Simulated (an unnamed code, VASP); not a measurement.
## Al in VASP and in the unnamed code

Contents of INCAR:

```
SYSTEM = Al
ALGO = Normal
DIPOL = 0.5 0.5 0.500
EDIFF = 1E-6
ENCUT = 520
GGA = PE
IDIPOL = 3
ISIF = 2
ISMEAR = 0
LASPH = .True.
LCHARG = .False.
LDIPOL = .True.
LREAL = .False.
LWAVE = .False.
NBANDS = 24
NELM = 80
PREC = Accurate
SIGMA = 0.1
```

KPOINTS

```
k-points
0
Gamma
  12 12 1
  0 0 0
```

Contents of POSCAR:

```
Al
1.0
    2.8543223330      0.0000000000      0.0000000000
   -1.4271611665      2.4719156509      0.0000000000
    0.0000000000      0.0000000000     33.7663851706
Al
9
Direct
    0.3333333333      0.6666666667      0.2221143887
    0.0000000000      0.0000000000      0.2915857915
    0.6666666667      0.3333333333      0.3610571943
    0.0000000000      0.0000000000      0.4305285972
    0.3333333333      0.6666666667      0.5000000000
    0.0000000000      0.0000000000      0.5694714028
    0.6666666667      0.3333333333      0.6389428057
    0.0000000000      0.0000000000      0.7084142085
    0.3333333333      0.6666666667      0.7778856113
```

Input for the unnamed code:

```yaml
crystal:
  lattice:
    - [2.854322333, 0.0, 0.0]
    - [-1.4271611665, 2.4719156509, 0.0]
    - [0.0, 0.0, 33.7663851706]
  atoms:
    - { symbol: Al, position: [0.3333333333, 0.6666666667, 0.2221143887] }
    - { symbol: Al, position: [0.0, 0.0, 0.2915857915] }
    - { symbol: Al, position: [0.6666666667, 0.3333333333, 0.3610571943] }
    - { symbol: Al, position: [0.0, 0.0, 0.4305285972] }
    - { symbol: Al, position: [0.3333333333, 0.6666666667, 0.5] }
    - { symbol: Al, position: [0.0, 0.0, 0.5694714028] }
    - { symbol: Al, position: [0.6666666667, 0.3333333333, 0.6389428057] }
    - { symbol: Al, position: [0.0, 0.0, 0.7084142085] }
    - { symbol: Al, position: [0.3333333333, 0.6666666667, 0.7778856113] }
basis:
  ecutwfc: 420
kpoints:
  mp_grid: { grid: [12, 12, 1] }
hamiltonian:
  xc: pbe
scf:
  occupations: { method: gaussian, width: 0.1 }
output:
  forces: true
  stress: true
  eigenvalues: true
  write_density: true
  write_potential: true
  elf: true
  volumetric_format: npy
efield:
  axis: 3
  dipole_correction: true
  ramp_width: 0.04
```

Alike in both runs: task single point; functional PBE; k mesh 12 × 12 × 1; occupations gaussian, width 0.1 eV; no spin polarisation.

|  | VASP | unnamed code |
| --- | --- | --- |
| version | VASP 6.6.1 | unnamed code |
| potentials or method | VASP PAW PBE potentials, release 64 (Al) | scalar-relativistic, plane waves, PAW |
| plane-wave cutoff (eV) | 520 | 420 |
| valence electrons in the cell | 27 | 27 |

```tsv
	VASP	unnamed code	unnamed code less VASP
gap on the k mesh at the Fermi level (eV)	none	none	-
rms of the force components (eV/Å)	0.033	0.033	+0.0001
```

Atom by atom the forces differ by 0.000 eV/Å (rms over components). A gap of «none» marks a metal or a gap that the smearing closes. The unnamed code's warnings: xc potential rough in thin density.

Time and hardware:

- unnamed code: 25 s of wall time on 1 thread of an Intel Xeon at 2.5 GHz (Skylake/Cascade Lake), started by `dft run input.yaml --threads 1 --pin off --max-ram 2560MiB --backend cpu --events-out ev --progress --plain --runs-dir out`.

Each run was timed once on a shared host, so it is rough. A time includes anything else that the run computed. The unnamed code was a development build. These times show the scale of the cost.
